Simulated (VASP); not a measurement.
Input of a VASP 6.6.1 run:

The input INCAR:

```
ALGO     = Normal         # electronic algorithm
EDIFF    = 1E-6           # SCF threshold, eV
ENCUT    = 500            # plane-wave cutoff, eV
GGA      = PE             # functional
GGA_COMPAT= F            
ISIF     = 2              # what is computed and relaxed
ISMEAR   = 0              # smearing method
LASPH    = T              # aspherical terms in the spheres
LCHARG   = F              # write CHGCAR
LREAL    = F              # projectors in reciprocal space
LWAVE    = F              # write WAVECAR
NBANDS   = 13             # bands
NELM     = 120            # most SCF steps
PREC     = Accurate       # precision mode
SIGMA    = 0.05           # smearing width, eV
```

File KPOINTS:

```
k-points
0
Gamma
  8 8 8
```

POSCAR

```
W
1.0
    0.0000000000      2.0190628741      2.0190628741
    2.0190628741      0.0000000000      2.0190628741
    2.0190628741      2.0190628741      0.0000000000
W
1
Direct
    0.0000000000      0.0000000000      0.0000000000
```

Potentials or basis: VASP PAW PBE potentials, release 64 (W_sv).

Command:

```sh
$ cat potpaw_PBE.64/W_sv/POTCAR > POTCAR
$ mpirun -np 1 vasp_std > vasp.out
```

Estimate the pressure.

0.8 GPa.

What does it give for the band gap on the k mesh?

Zero (bands 7 and 8 overlap by 3.59 eV).

Caveat: spin-orbit coupling is left out, which moves the levels of the heavy elements.

Run time: the PBE single point behind this took 6.3 s of wall time on one MPI rank of Intel Xeon 8481C. The host was shared, so the time is rough.
